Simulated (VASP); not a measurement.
# Ag (Im-3m) in VASP: notebook

Runs on Ag. Level: PBE. Tasks: single point, relaxation of cell and atoms.

All numbers are computed with VASP 6.6.1; they aren't measurements. Logs are shortened: lines on timing, memory, paths and dates and some standing lists are left out, and cuts for length are marked.

**1. The cell of the first run**

The structure is cubic, space group Im-3m (No. 229). The conventional cell has a = 3.303 Å, b = 3.303 Å, c = 3.303 Å, α = 90.00°, β = 90.00°, γ = 90.00°. Ag (site symmetry m-3m) has 14 Ag at 2.86 to 3.30 Å within 3.8 Å.

This isn't the form of Ag at room conditions, which is fcc.

**2. Single point, PBE**

INCAR reads:

```
PREC = Accurate ; ENCUT = 520
EDIFF = 1E-7 ; ISMEAR = 0
SIGMA = 0.1 ; LREAL = F
LASPH = T ; NELM = 100
ALGO = Normal ; ISIF = 2
LWAVE = F ; LCHARG = T
GGA = PE ; LELF = T
LVHAR = T ; NBANDS = 12
```

KPOINTS reads:

```
regular mesh
0
Gamma
  18 18 18
```

POSCAR reads:

```
Ag
1.0
   -1.6517355183      1.6517355183      1.6517355183
    1.6517355183     -1.6517355183      1.6517355183
    1.6517355183      1.6517355183     -1.6517355183
Ag
1
Direct
    0.0000000000      0.0000000000      0.0000000000
```

Potentials or basis: VASP PAW PBE potentials, release 64 (Ag).

Started as:

```bash
cat potpaw_PBE.64/Ag/POTCAR > POTCAR
mpirun -np 1 vasp_std > vasp.out
```

OUTCAR:

```text
PREC = Accurate
   ENCUT = 520
   EDIFF = 1E-7
   ISMEAR = 0
   LREAL = F
   LASPH = T
   NELM = 100
   ISIF = 2
   GGA = PE

 ion  position               nearest neighbor table
   1  0.000  0.000  0.000-

  LATTYP: Found a body centered cubic cell.
 ALAT       =     3.3034710366

  Lattice vectors:

 A1 = (  -1.6517355183,   1.6517355183,   1.6517355183)
 A2 = (   1.6517355183,  -1.6517355183,   1.6517355183)
 A3 = (   1.6517355183,   1.6517355183,  -1.6517355183)

Analysis of symmetry for initial positions (statically):
=====================================================================
 Subroutine PRICEL returns:
 Original cell was already a primitive cell.

 Routine SETGRP: Setting up the symmetry group for a
 body centered cubic supercell.

 Subroutine GETGRP returns: Found 48 space group operations
 (whereof 48 operations were pure point group operations)
 out of a pool of 48 trial point group operations.

The static configuration has the point symmetry O_h .

Analysis of symmetry for dynamics (positions and initial velocities):
=====================================================================
 Subroutine PRICEL returns:
 Original cell was already a primitive cell.

 Routine SETGRP: Setting up the symmetry group for a
 body centered cubic supercell.

 Subroutine GETGRP returns: Found 48 space group operations
 (whereof 48 operations were pure point group operations)
 out of a pool of 48 trial point group operations.

The dynamic configuration has the point symmetry O_h .

 Subroutine INISYM returns: Found 48 space group operations
 (whereof 48 operations are pure point group operations),
 and found     1 'primitive' translations

----------------------------------------------------------------------------------------

                                     Primitive cell

  volume of cell :      18.0253

  direct lattice vectors                    reciprocal lattice vectors
    -1.651735518  1.651735518  1.651735518     0.000000000  0.302711902  0.302711902
     1.651735518 -1.651735518  1.651735518     0.302711902  0.000000000  0.302711902
     1.651735518  1.651735518 -1.651735518     0.302711902  0.302711902  0.000000000

  length of vectors
     2.860889838  2.860889838  2.860889838     0.428099277  0.428099277  0.428099277

  position of ions in fractional coordinates (direct lattice)
     0.000000000  0.000000000  0.000000000

  ion indices of the primitive-cell ions
   primitive index   ion index
                 1           1

----------------------------------------------------------------------------------------

 KPOINTS: regular mesh

Automatic generation of k-mesh.
 Grid dimensions read from file:
 generate k-points for:   18   18   18

 Generating k-lattice:

  Cartesian coordinates                     Fractional coordinates (reciprocal lattice)
     0.000000000  0.016817328  0.016817328     0.055555556  0.000000000  0.000000000
     0.016817328  0.000000000  0.016817328     0.000000000  0.055555556  0.000000000
     0.016817328  0.016817328  0.000000000     0.000000000  0.000000000  0.055555556

  Length of vectors
     0.023783293  0.023783293  0.023783293

  Shift w.r.t. Gamma in fractional coordinates (k-lattice)
     0.000000000  0.000000000  0.000000000

 Subroutine IBZKPT returns following result:
 ===========================================

 Found    195 irreducible k-points:

 Following reciprocal coordinates:
            Coordinates               Weight
  0.000000  0.000000  0.000000      1.000000
  0.055556  0.000000  0.000000     12.000000
  0.111111  0.000000  0.000000     12.000000
  0.166667  0.000000  0.000000     12.000000
  0.222222  0.000000  0.000000     12.000000
  0.277778  0.000000  0.000000     12.000000
[... 16 lines left out ...]
  0.333333  0.111111  0.000000     48.000000
  0.388889  0.111111  0.000000     48.000000
 [... further k-points ...]
   k-points           NKPTS =    195   k-points in BZ     NKDIM =    195   number of bands    NBANDS=     12
   number of dos      NEDOS =    301   number of ions     NIONS =      1
   total plane-waves  NPLWV =  13824
   dimension x,y,z NGX =    24 NGY =   24 NGZ =   24
   dimension x,y,z NGXF=    48 NGYF=   48 NGZF=   48
   ions per type =               1
   NGX,Y,Z   is equivalent  to a cutoff of  13.95, 13.95, 13.95 a.u.
   NGXF,Y,Z  is equivalent  to a cutoff of  27.89, 27.89, 27.89 a.u.
 SYSTEM =  unknown system
   PREC   = accura    normal or accurate (medium, high low for compatibility)
   ISTART =      0    job   : 0-new  1-cont  2-samecut
   ICHARG =      2    charge: 1-file 2-atom 10-const
   ISPIN  =      1    spin polarized calculation?
   LNONCOLLINEAR =      F non collinear calculations
   LSORBIT =      F    spin-orbit coupling
   LASPH  =      T    aspherical Exc in radial PAW
   ENCUT  =  520.0 eV  38.22 Ry    6.18 a.u.   5.32  5.32  5.32*2*pi/ulx,y,z
   NELM   =    100;   NELMIN=  2; NELMDL= -5     # of ELM steps
   EDIFF  = 0.1E-06   stopping-criterion for ELM
   LREAL  =      F    real-space projection
   EDIFFG = 0.1E-05   stopping-criterion for IOM
   NSW    =      0    number of steps for IOM
   IBRION =     -1    ionic relax: 0-MD 1-quasi-New 2-CG
   NFREE  =      0    steps in history (QN), initial steepest desc. (CG)
   ISIF   =      2    stress and relaxation
   ISYM   =      2    0-nonsym 1-usesym 2-fastsym
   POTIM  = 0.5000    time-step for ionic-motion
   TEBEG  =    0.0;   TEEND  =   0.0 temperature during run
   PSTRESS=    0.0 pullay stress
   NELECT =      11.0000    total number of electrons
   NUPDOWN=      -1.0000    fix difference up-down
   EMIN   =  10.00;   EMAX   =-10.00  energy-range for DOS
   EFERMI =   0.00;   METHOD = LEGACY
   ISMEAR =     0;   SIGMA  =   0.10  broadening in eV -4-tet -1-fermi 0-gaus
   EFERMI_NEDOS =   21; number of points for ismear=-14 and -15
   IALGO  =     38    algorithm
   IMIX   =      4    mixing-type and parameters
     AMIX     =   0.40;   BMIX     =  1.00
     AMIX_MAG =   1.60;   BMIX_MAG =  1.00
  volume/ion in A,a.u.               =      18.03       121.64
  Fermi-wavevector in a.u.,A,eV,Ry     =   1.388604  2.624082 26.235058  1.928222
  Thomas-Fermi vector in A             =   2.512715
   LORBIT       =      0    0 simple, 1 ext, 2 COOP (PROOUT), +10 PAW based schemes
   GGA     = PE    functional components
   LHFCALC =     F    Hartree Fock is set to
   AEXX    =    0.0000 exact exchange contribution
   IVDW    =     0    specifies the selected vdW correction
   LEPSILON=     F    determine dielectric tensor
   LRPA    =     F    only Hartree local field effects (RPA)
 non-spin polarized calculation
 Gauss-broadening in eV      SIGMA  =   0.10
  energy-cutoff  :      520.00
  volume of cell :       18.03
 maximum number of plane-waves:       498
 NGX is ok and might be reduce to    24

 number of electron      11.0000003 magnetization

 Free energy of the ion-electron system (eV)
  ---------------------------------------------------
  ext. energy  EPLUGINS =         0.00000000
  ---------------------------------------------------
  free energy    TOTEN  =        -2.68237955 eV

  energy without entropy =       -2.68006216  energy(sigma->0) =       -2.68122085

 E-fermi :   7.7122     XC(G=0): -11.8793

 val. band max:        7.7008461660   @ k =  -0.3889   0.4444   0.1111
 cond. band min:       7.7506730310   @ k =   0.5000   0.0000   0.0000
 fundamental gap:      0.0498268650
 Fermi energy:         7.7122000362

 k-point     1 :       0.0000    0.0000    0.0000
  band No.  band energies     occupation
      1       0.3214      2.00000
      2       2.9667      2.00000
      3       2.9667      2.00000
      4       2.9667      2.00000
      5       4.1835      2.00000
      6       4.1835      2.00000
      7      25.4620      0.00000
      8      25.4620      0.00000
      9      25.4620      0.00000
     10      30.9339      0.00000
     11      30.9339      0.00000
     12      30.9339      0.00000

 k-point     2 :       0.0556    0.0000    0.0000
  band No.  band energies     occupation
      1       0.4193      2.00000
      2       2.9437      2.00000
      3       2.9706      2.00000
      4       3.0204      2.00000
      5       4.1583      2.00000
      6       4.1851      2.00000
      7      25.1864      0.00000
      8      25.4267      0.00000
      9      25.5203      0.00000
     10      29.7016      0.00000
     11      29.7839      0.00000
     12      30.2835      0.00000

 k-point     3 :       0.1111    0.0000    0.0000
  band No.  band energies     occupation
      1       0.7027      2.00000
      2       2.8782      2.00000
      3       2.9846      2.00000
      4       3.1779      2.00000
      5       4.0961      2.00000
      6       4.1902      2.00000
      7      24.2178      0.00000
      8      25.1801      0.00000
      9      25.6845      0.00000
     10      28.5378      0.00000
     11      28.8205      0.00000
     12      28.9403      0.00000
[... 286 lines left out ...]
 k-point    23 :       0.3333    0.1111    0.0000
  band No.  band energies     occupation
      1       1.8822      2.00000
      2       2.3924      2.00000
      3       3.9301      2.00000
      4       4.0980      2.00000
      5       4.5024      2.00000
      6       6.6699      2.00000
      7      14.2098      0.00000
      8      19.7492      0.00000
      9      21.8902      0.00000
     10      27.1850      0.00000
     11      30.0320      0.00000
     12      31.0274      0.00000

 k-point    24 :       0.3889    0.1111    0.0000
  band No.  band energies     occupation
      1       1.8074      2.00000
      2       2.3383      2.00000
      3       4.0337      2.00000
      4       4.1289      2.00000
      5       4.7019      2.00000
      6       7.8477      0.05538
      7      12.4772      0.00000
      8      19.3828      0.00000
      9      21.4657      0.00000
     10      27.3245      0.00000
     11      30.0589      0.00000
     12      31.1842      0.00000

 [... further k-points ...]

------------------------ aborting loop because EDIFF is reached ----------------------------------------

  FORCE on cell =-STRESS in cart. coord.  units (eV):
  Direction    XX          YY          ZZ          XY          YZ          ZX
  --------------------------------------------------------------------------------------
  -------------------------------------------------------------------------------------
  Total       -0.0145744     -0.0145744     -0.0145744      0.0000000      0.0000000      0.0000000
  in kB       -1.2954474     -1.2954474     -1.2954474      0.0000000      0.0000000      0.0000000
  external PRESSURE =      -1.2954474 kB  Pullay stress =       0.0000000 kB

 VOLUME and BASIS-vectors are now :
 -----------------------------------------------------------------------------
  energy-cutoff  :      520.00
  volume of cell :       18.03
      direct lattice vectors                 reciprocal lattice vectors
    -1.651735518  1.651735518  1.651735518     0.000000000  0.302711902  0.302711902
     1.651735518 -1.651735518  1.651735518     0.302711902  0.000000000  0.302711902
     1.651735518  1.651735518 -1.651735518     0.302711902  0.302711902  0.000000000

 POSITION                                       TOTAL-FORCE (eV/Angst)
 -----------------------------------------------------------------------------------
      0.00000      0.00000      0.00000         0.000000      0.000000      0.000000
 -----------------------------------------------------------------------------------
    total drift:                                0.000000      0.000000      0.000000

  FREE ENERGIE OF THE ION-ELECTRON SYSTEM (eV)
  ---------------------------------------------------
  free  energy   TOTEN  =        -2.6823795459 eV

  energy  without entropy=       -2.6800621630  energy(sigma->0) =       -2.68122085
```

Wall time 43 s (1 thread of Intel Xeon 8259CL, shared host); peak memory 0.17 GiB.

What came out:

```
Free energy            : -2.6824 eV
Pressure               : -0.1 GPa
Band gap on the k mesh : zero (an odd number of electrons rules out a gap without spin polarisation)
```

Levels at points of the mesh, in eV from the Fermi level:
| k point | band 4 | band 5 | band 6 | band 7 | band 8 | band 9 |
| --- | --- | --- | --- | --- | --- | --- |
| (0.00, 0.00, 0.00) | -4.75 | -3.53 | -3.53 | 17.75 | 17.75 | 17.75 |
| (0.50, 0.00, 0.00) | -3.42 | -2.61 | 0.04 | 3.82 | 13.12 | 13.98 |
| (0.50, 0.50, 0.50) | -2.83 | -2.83 | 6.73 | 6.73 | 6.73 | 12.05 |

**3. Relaxation of cell and atoms, PBE**

This run uses another cell than the first one, of 20.50 Å³/atom.

INCAR reads:

```
SYSTEM = Ag
PREC = Accurate ; ENCUT = 600
EDIFF = 1E-7 ; ISMEAR = 0
SIGMA = 0.1 ; LREAL = .False.
LASPH = .True. ; NELM = 80
ALGO = Normal ; ISIF = 3
LWAVE = .False. ; LCHARG = .False.
GGA = PE ; IBRION = 2
NSW = 80 ; EDIFFG = -0.01
```

KPOINTS reads:

```
regular mesh
0
Gamma
  18 18 18
  0 0 0
```

POSCAR reads:

```
Ag
1.0
   -1.7240689148      1.7240689148      1.7240689148
    1.7240689148     -1.7240689148      1.7240689148
    1.7240689148      1.7240689148     -1.7240689148
Ag
1
Direct
    0.0000000000      0.0000000000      0.0000000000
```

Potentials or basis: VASP PAW PBE potentials, release 64 (Ag).

Started as:

```bash
cat potpaw_PBE.64/Ag/POTCAR > POTCAR
mpirun -np 1 vasp_std > vasp.out
```

Wall time 77 s (1 thread of Intel Xeon 8259CL, shared host); peak memory 0.19 GiB.

The run converged. Its results:

* Free energy: -2.6829 eV
* Relaxed volume: 18.00 Å³/atom
* Relaxed cell: a = 2.860 Å, b = 2.860 Å, c = 2.860 Å, α = 109.47°, β = 109.47°, γ = 109.47°
* Space group after relaxing (to 0.1 Å): Im-3m (No. 229)
* Energy gained by relaxing: 70.9 meV/atom
* Ionic steps: 3
* Pressure after relaxing: 0.0 GPa
* Band gap on the k mesh: zero (an odd number of electrons rules out a gap without spin polarisation)

The path:
| step | energy change (eV) | largest force (eV/Å) | pressure (GPa) | volume (Å³) |
| --- | --- | --- | --- | --- |
| 1 | 0.0000 | 0.0000 | -7.91 | 20.50 |
| 2 | -0.0688 | 0.0000 | 1.88 | 17.64 |
| 3 | -0.0709 | 0.0000 | 0.03 | 18.00 |

Final structure:
```
CELL_PARAMETERS angstrom
-1.65101 1.65101 1.65101
1.65101 -1.65101 1.65101
1.65101 1.65101 -1.65101
ATOMIC_POSITIONS crystal
Ag 0.00000 0.00000 0.00000
```

Levels at points of the mesh, in eV from the Fermi level:
| k point | band 4 | band 5 | band 6 | band 7 | band 8 | band 9 |
| --- | --- | --- | --- | --- | --- | --- |
| (0.00, 0.00, 0.00) | -4.75 | -3.53 | -3.53 | 17.76 | 17.76 | 17.76 |
| (0.50, 0.00, 0.00) | -3.42 | -2.61 | 0.04 | 3.83 | 13.12 | 13.99 |
| (0.50, 0.50, 0.50) | -2.83 | -2.83 | 6.73 | 6.73 | 6.73 | 12.07 |

**4. Relaxation of cell and atoms, PBE**

INCAR reads:

```
PREC = Accurate
ENCUT = 600
EDIFF = 1E-6
ISMEAR = 0
SIGMA = 0.1
LREAL = F
LASPH = T
NELM = 100
ALGO = Fast
ISIF = 3
LWAVE = F
LCHARG = F
GGA = PE
IBRION = 2
NSW = 80
EDIFFG = -0.015
```

KPOINTS reads:

```
Automatic mesh
0
Gamma
  14 14 14
```

POSCAR reads:

```
Ag
1.0
    3.3034710366      0.0000000000      0.0000000000
    0.0000000000      3.3034710366      0.0000000000
   -1.6517355183     -1.6517355183      4.9552065549
Ag
3
Direct
    0.0000000000      0.0000000000      0.0000000000
    0.3333333333      0.3333333333      0.6666666667
    0.6666666667      0.6666666667      0.3333333333
```

Started as:

```bash
cat potpaw_PBE.64/Ag/POTCAR > POTCAR
mpirun -np 1 vasp_std > vasp.out
```

Run time: 12 min. Hardware: 1 thread of Intel Xeon 8259CL, shared host; peak memory 0.4 GiB.

Results (log left out):

```
Free energy                           : -8.0618 eV
Relaxed volume                        : 17.97 Å³/atom
Relaxed cell                          : a = 3.301 Å, b = 3.301 Å, c = 5.470 Å, α = 107.56°, β = 107.56°, γ = 90.00°
Space group after relaxing (to 0.1 Å) : Im-3m (No. 229)
Energy gained by relaxing             : 0.1 meV/atom
Ionic steps                           : 3
Pressure after relaxing               : 0.0 GPa
Band gap on the k mesh                : zero (an odd number of electrons rules out a gap without spin polarisation)
```

Step by step:
| step | energy change (eV) | largest force (eV/Å) | pressure (GPa) | volume (Å³) |
| --- | --- | --- | --- | --- |
| 1 | 0.0000 | 0.0000 | -0.17 | 54.08 |
| 2 | -0.0002 | 0.0000 | -0.08 | 53.93 |
| 3 | -0.0002 | 0.0000 | -0.02 | 53.90 |

Final structure:
```
Ag
1.0
     3.30071    0.00000    0.00000
     0.00000    3.30071    0.00000
    -1.65035   -1.65035    4.94736
Ag
3
Direct
  0.00000 0.00000 0.00000
  0.33333 0.33333 0.66667
  0.66667 0.66667 0.33333
```

Levels at points of the mesh, in eV from the Fermi level:
```tsv
k point	band 15	band 16	band 17	band 18	band 19	band 20
(0.00, 0.00, 0.00)	-3.34	-3.34	0.87	0.87	9.72	9.72
(0.50, 0.00, 0.00)	-2.61	-1.58	-1.58	0.04	3.84	9.03
(0.50, 0.50, 0.00)	-2.61	0.03	3.48	3.48	3.84	4.41
(0.00, 0.00, 0.50)	-2.83	-2.83	-2.83	6.73	6.73	6.75
```

**5. Summary**

```tsv
task	cell	k mesh	cutoff (eV)	gap on the mesh (eV)	pressure (GPa)	relaxed volume (Å³/atom)
single point	a = 2.861 Å, angles 109.5°, 1 atom, atomic positions A	18 × 18 × 18	520	none	-0.1	-
relaxation of cell and atoms	relaxed from a = 2.986 Å, angles 109.5°, 1 atom, atomic positions A	18 × 18 × 18	600	none	0.0	18.00
relaxation of cell and atoms	relaxed from a = 3.303, b = 3.303, c = 5.478 Å, angles 107.5, 107.5, 90.0°, 3 atoms, atomic positions B	14 × 14 × 14	600	none	0.0	17.97
```

Alike in all rows: level PBE; potentials or basis VASP PAW PBE potentials, release 64 (Ag); no spin polarisation; smearing gaussian 0.1 eV.

Absolute energies hang on the potentials; compare differences alone.

The gap in the log of VASP goes by the Fermi energy; the results here count the filled bands.